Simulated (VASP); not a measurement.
# Zr5N2 (P6/mmm) in VASP: relaxation of cell and atoms with PBE

Aim: the relaxation of cell and atoms of Zr5N2 with PBE.

All numbers are computed with VASP 6.6.1; they aren't measurements. Logs are shortened: lines on timing, memory, paths and dates and some standing lists are left out, and cuts for length are marked.

## 1. The cell of the first run

The structure is hexagonal, space group P6/mmm (No. 191). Conventional cell: a = 5.920 Å, b = 5.920 Å, c = 4.374 Å, α = 90.00°, β = 90.00°, γ = 120.00°. Within 2.8 Å of Zr (site symmetry 6mm) lie 2 Zr at 2.11 to 2.26 Å. Zr (site symmetry mmm) has 4 N at 2.78 Å and 8 Zr at 2.96 to 3.14 Å within 3.7 Å. Within 3.7 Å of N (site symmetry -6m2) lie 12 Zr at 2.78 to 3.60 Å and 3 N at 3.42 Å.

The cell was generated, and may not be a known phase.

## 2. Relaxation of cell and atoms, PBE

INCAR

```
PREC = Accurate
ENCUT = 600
EDIFF = 1E-7
ISMEAR = 0
SIGMA = 0.1
LREAL = False
LASPH = True
NELM = 120
ALGO = Normal
ISIF = 3
LWAVE = False
LCHARG = False
GGA = PE
IBRION = 2
NSW = 100
EDIFFG = -0.01
GGA_COMPAT = False
NELMIN = 4
```

KPOINTS

```
regular mesh
0
Gamma
  6 6 8
```

POSCAR

```
Zr5N2
1.0
    5.9197651199      0.0000000000      0.0000000000
   -2.9598825599      5.1266669782      0.0000000000
    0.0000000000      0.0000000000      4.3739147160
Zr N
5 2
Direct
    0.0000000000      0.0000000000      0.2584926388
    0.0000000000      0.0000000000      0.7415073612
    0.5000000000      0.0000000000      0.5000000000
    0.0000000000      0.5000000000      0.5000000000
    0.5000000000      0.5000000000      0.5000000000
    0.3333333333      0.6666666667      0.0000000000
    0.6666666667      0.3333333333      0.0000000000
```

Potentials or basis: VASP PAW PBE potentials, release 64 (Zr_sv, N).

Command:

```
cat potpaw_PBE.64/Zr_sv/POTCAR potpaw_PBE.64/N/POTCAR > POTCAR
mpirun -np 1 vasp_std > vasp.out
```

OUTCAR:

```text
PREC = Accurate
   ENCUT = 600
   EDIFF = 1E-7
   ISMEAR = 0
   LREAL = False
   LASPH = True
   NELM = 120
   ISIF = 3
   GGA = PE
   IBRION = 2
   NSW = 100
   EDIFFG = -0.01
   NELMIN = 4

 ion  position               nearest neighbor table
   1  0.000  0.000  0.258-   2 2.11   2 2.26   4 3.14   4 3.14   5 3.14   5 3.14   3 3.14   3 3.14

   2  0.000  0.000  0.742-   1 2.11   1 2.26   4 3.14   4 3.14   5 3.14   5 3.14   3 3.14   3 3.14

   3  0.500  0.000  0.500-   6 2.78   7 2.78   6 2.78   7 2.78   5 2.96   5 2.96   4 2.96   4 2.96
                             1 3.14   1 3.14   2 3.14   2 3.14
   4  0.000  0.500  0.500-   6 2.78   7 2.78   6 2.78   7 2.78   3 2.96   3 2.96   5 2.96   5 2.96
                             1 3.14   2 3.14   1 3.14   2 3.14
   5  0.500  0.500  0.500-   6 2.78   7 2.78   6 2.78   7 2.78   3 2.96   3 2.96   4 2.96   4 2.96
                             1 3.14   2 3.14   1 3.14   2 3.14
   6  0.333  0.667  0.000-   3 2.78   3 2.78   4 2.78   4 2.78   5 2.78   5 2.78
   7  0.667  0.333  0.000-   3 2.78   3 2.78   4 2.78   4 2.78   5 2.78   5 2.78

  LATTYP: Found a hexagonal cell.
 ALAT       =     5.9197651199
 C/A-ratio  =     0.7388662603

  Lattice vectors:

 A1 = (   5.9197651199,   0.0000000000,   0.0000000000)
 A2 = (  -2.9598825599,   5.1266669782,   0.0000000000)
 A3 = (   0.0000000000,   0.0000000000,   4.3739147160)

Analysis of symmetry for initial positions (statically):
=====================================================================
 Subroutine PRICEL returns:
 Original cell was already a primitive cell.

 Routine SETGRP: Setting up the symmetry group for a
 hexagonal supercell.

 Subroutine GETGRP returns: Found 24 space group operations
 (whereof 24 operations were pure point group operations)
 out of a pool of 24 trial point group operations.

The static configuration has the point symmetry D_6h.

Analysis of symmetry for dynamics (positions and initial velocities):
=====================================================================
 Subroutine PRICEL returns:
 Original cell was already a primitive cell.

 Routine SETGRP: Setting up the symmetry group for a
 hexagonal supercell.

 Subroutine GETGRP returns: Found 24 space group operations
 (whereof 24 operations were pure point group operations)
 out of a pool of 24 trial point group operations.

The dynamic configuration has the point symmetry D_6h.

 Subroutine INISYM returns: Found 24 space group operations
 (whereof 24 operations are pure point group operations),
 and found     1 'primitive' translations

----------------------------------------------------------------------------------------

                                     Primitive cell

  volume of cell :     132.7425

  direct lattice vectors                    reciprocal lattice vectors
     5.919765120  0.000000000  0.000000000     0.168925621  0.097529253  0.000000000
    -2.959882560  5.126666978  0.000000000     0.000000000  0.195058506  0.000000000
     0.000000000  0.000000000  4.373914716     0.000000000  0.000000000  0.228628143

  length of vectors
     5.919765120  5.919765120  4.373914716     0.195058506  0.195058506  0.228628143

  position of ions in fractional coordinates (direct lattice)
     0.000000000  0.000000000  0.258492639
     0.000000000  0.000000000  0.741507361
     0.500000000  0.000000000  0.500000000
     0.000000000  0.500000000  0.500000000
     0.500000000  0.500000000  0.500000000
     0.333333333  0.666666667  0.000000000
     0.666666667  0.333333333  0.000000000

  ion indices of the primitive-cell ions
   primitive index   ion index
                 1           1
                 2           2
                 3           3
                 4           4
                 5           5
                 6           6
                 7           7

----------------------------------------------------------------------------------------

 KPOINTS: regular mesh

Automatic generation of k-mesh.
 Grid dimensions read from file:
 generate k-points for:    6    6    8

 Generating k-lattice:

  Cartesian coordinates                     Fractional coordinates (reciprocal lattice)
     0.028154270  0.016254875  0.000000000     0.166666667 -0.000000000  0.000000000
     0.000000000  0.032509751  0.000000000     0.000000000  0.166666667  0.000000000
     0.000000000  0.000000000  0.028578518     0.000000000  0.000000000  0.125000000

  Length of vectors
     0.032509751  0.032509751  0.028578518

  Shift w.r.t. Gamma in fractional coordinates (k-lattice)
     0.000000000  0.000000000  0.000000000

 Subroutine IBZKPT returns following result:
 ===========================================

 Found     35 irreducible k-points:

 Following reciprocal coordinates:
            Coordinates               Weight
  0.000000  0.000000  0.000000      1.000000
  0.166667  0.000000  0.000000      6.000000
  0.333333 -0.000000  0.000000      6.000000
  0.500000 -0.000000  0.000000      3.000000
  0.166667  0.166667  0.000000      6.000000
  0.333333  0.166667  0.000000     12.000000
[... 16 lines left out ...]
  0.166667  0.000000  0.375000     12.000000
  0.333333 -0.000000  0.375000     12.000000
 [... further k-points ...]
   k-points           NKPTS =     35   k-points in BZ     NKDIM =     35   number of bands    NBANDS=     42
   number of dos      NEDOS =    301   number of ions     NIONS =      7
   total plane-waves  NPLWV =  82944
   dimension x,y,z NGX =    48 NGY =   48 NGZ =   36
   dimension x,y,z NGXF=    96 NGYF=   96 NGZF=   72
   ions per type =               5   2
   NGX,Y,Z   is equivalent  to a cutoff of  13.48, 13.48, 13.68 a.u.
   NGXF,Y,Z  is equivalent  to a cutoff of  26.96, 26.96, 27.37 a.u.
 SYSTEM =  unknown system
   PREC   = accura    normal or accurate (medium, high low for compatibility)
   ISTART =      0    job   : 0-new  1-cont  2-samecut
   ICHARG =      2    charge: 1-file 2-atom 10-const
   ISPIN  =      1    spin polarized calculation?
   LNONCOLLINEAR =      F non collinear calculations
   LSORBIT =      F    spin-orbit coupling
   LASPH  =      T    aspherical Exc in radial PAW
   ENCUT  =  600.0 eV  44.10 Ry    6.64 a.u.  11.82 11.82  8.74*2*pi/ulx,y,z
   NELM   =    120;   NELMIN=  4; NELMDL= -5     # of ELM steps
   EDIFF  = 0.1E-06   stopping-criterion for ELM
   LREAL  =      F    real-space projection
   EDIFFG = -.1E-01   stopping-criterion for IOM
   NSW    =    100    number of steps for IOM
   IBRION =      2    ionic relax: 0-MD 1-quasi-New 2-CG
   NFREE  =      1    steps in history (QN), initial steepest desc. (CG)
   ISIF   =      3    stress and relaxation
   ISYM   =      2    0-nonsym 1-usesym 2-fastsym
   POTIM  = 0.5000    time-step for ionic-motion
   TEBEG  =    0.0;   TEEND  =   0.0 temperature during run
   PSTRESS=    0.0 pullay stress
   NELECT =      70.0000    total number of electrons
   NUPDOWN=      -1.0000    fix difference up-down
   EMIN   =  10.00;   EMAX   =-10.00  energy-range for DOS
   EFERMI =   0.00;   METHOD = LEGACY
   ISMEAR =     0;   SIGMA  =   0.10  broadening in eV -4-tet -1-fermi 0-gaus
   EFERMI_NEDOS =   21; number of points for ismear=-14 and -15
   IALGO  =     38    algorithm
   IMIX   =      4    mixing-type and parameters
     AMIX     =   0.40;   BMIX     =  1.00
     AMIX_MAG =   1.60;   BMIX_MAG =  1.00
  volume/ion in A,a.u.               =      18.96       127.97
  Fermi-wavevector in a.u.,A,eV,Ry     =   1.322627  2.499404 23.801263  1.749343
  Thomas-Fermi vector in A             =   2.452295
   LORBIT       =      0    0 simple, 1 ext, 2 COOP (PROOUT), +10 PAW based schemes
   GGA     = PE    functional components
   LHFCALC =     F    Hartree Fock is set to
   AEXX    =    0.0000 exact exchange contribution
   IVDW    =     0    specifies the selected vdW correction
   LEPSILON=     F    determine dielectric tensor
   LRPA    =     F    only Hartree local field effects (RPA)
 conjugate gradient relaxation of ions
 non-spin polarized calculation
 Gauss-broadening in eV      SIGMA  =   0.10
  energy-cutoff  :      600.00
  volume of cell :      132.74
 maximum number of plane-waves:      4481
 NGX is ok and might be reduce to    48

--------------------------------------- Ionic step        1  -------------------------------------------

 number of electron      69.9999999 magnetization

 Free energy of the ion-electron system (eV)
  ---------------------------------------------------
  ext. energy  EPLUGINS =         0.00000000
  ---------------------------------------------------
  free energy    TOTEN  =       -51.67605670 eV

  energy without entropy =      -51.64821742  energy(sigma->0) =      -51.66213706

------------------------ aborting loop because EDIFF is reached ----------------------------------------

  FORCE on cell =-STRESS in cart. coord.  units (eV):
  Direction    XX          YY          ZZ          XY          YZ          ZX
  --------------------------------------------------------------------------------------
  -------------------------------------------------------------------------------------
  Total        0.0750843      0.0750843      1.9856894      0.0000000     -0.0000000      0.0000000
  in kB        0.9062534      0.9062534     23.9669073      0.0000000     -0.0000000      0.0000000
  external PRESSURE =       8.5931380 kB  Pullay stress =       0.0000000 kB
[... 190 lines left out ...]
  energy  without entropy=      -51.6595033613  energy(sigma->0) =      -51.67411608

--------------------------------------- Ionic step        6  -------------------------------------------

 number of electron      69.9999999 magnetization

 Free energy of the ion-electron system (eV)
  ---------------------------------------------------
  ext. energy  EPLUGINS =         0.00000000
  ---------------------------------------------------
  free energy    TOTEN  =       -51.68902725 eV

  energy without entropy =      -51.65996624  energy(sigma->0) =      -51.67449675

 E-fermi :   8.1353     XC(G=0): -10.9257

 val. band max:        8.1276044276   @ k =   0.3333   0.1667   0.3750
 cond. band min:       8.1461562886   @ k =   0.5000  -0.0000   0.5000
 fundamental gap:      0.0185518610
 Fermi energy:         8.1353029845

 k-point     1 :       0.0000    0.0000    0.0000
  band No.  band energies     occupation
      1     -41.2065      2.00000
      2     -40.9883      2.00000
      3     -40.8411      2.00000
      4     -40.8411      2.00000
      5     -39.2657      2.00000
      6     -22.5154      2.00000
[... 1069 lines left out ...]
     41       9.6969      0.00000
     42      10.1224      0.00000

 [... further k-points ...]

------------------------ aborting loop because EDIFF is reached ----------------------------------------

  FORCE on cell =-STRESS in cart. coord.  units (eV):
  Direction    XX          YY          ZZ          XY          YZ          ZX
  --------------------------------------------------------------------------------------
  -------------------------------------------------------------------------------------
  Total       -0.0511419     -0.0511419     -0.0036428     -0.0000000     -0.0000000      0.0000000
  in kB       -0.6137089     -0.6137089     -0.0437143     -0.0000000     -0.0000000      0.0000000
  external PRESSURE =      -0.4237107 kB  Pullay stress =       0.0000000 kB
[... 22 lines left out ...]
  FREE ENERGIE OF THE ION-ELECTRON SYSTEM (eV)
  ---------------------------------------------------
  free  energy   TOTEN  =       -51.6890272520 eV

  energy  without entropy=      -51.6599662385  energy(sigma->0) =      -51.67449675

 reached required accuracy - stopping structural energy minimisation
```

Run time: 34 min. Hardware: 1 thread of Oxide Virtual Turin-like, shared host; peak memory 0.37 GiB.

What came out:

- Free energy: -51.6890 eV
- Relaxed volume: 19.07 Å³/atom
- Relaxed cell: a = 5.919 Å, b = 5.919 Å, c = 4.400 Å, α = 90.00°, β = 90.00°, γ = 120.00°
- Space group after relaxing (to 0.1 Å): P6/mmm (No. 191)
- Energy gained by relaxing: 1.9 meV/atom
- Ionic steps: 6
- Pressure after relaxing: 0.0 GPa
- Largest force after relaxing: 0.004 eV/Å
- Band gap on the k mesh: zero (bands 35 and 36 overlap by 0.89 eV)

Forces on the atoms (eV/Å):
```
Zr   0.000  0.000 -0.004
Zr   0.000  0.000  0.004
Zr   0.000  0.000  0.000
Zr   0.000  0.000  0.000
Zr   0.000  0.000  0.000
N    0.000  0.000  0.000
N    0.000  0.000  0.000
```

The path:
```csv
step,energy change (eV),largest force (eV/Å),pressure (GPa),volume (Å³)
1,0.0000,0.9417,0.86,132.74
2,0.1077,2.7967,-0.93,134.70
3,-0.0116,0.1741,0.21,133.17
4,-0.0116,0.1162,0.24,133.14
5,-0.0127,0.0613,-0.17,133.69
6,-0.0130,0.0042,-0.04,133.51
```

Final structure:
```
Zr N
1.0
     5.91912    0.00000    0.00000
    -2.95956    5.12611    0.00000
     0.00000    0.00000    4.40028
Zr N
5 2
Direct
  0.00000 0.00000 0.25669
  0.00000 0.00000 0.74331
  0.50000 0.00000 0.50000
  0.00000 0.50000 0.50000
  0.50000 0.50000 0.50000
  0.33333 0.66667 0.00000
  0.66667 0.33333 0.00000
```
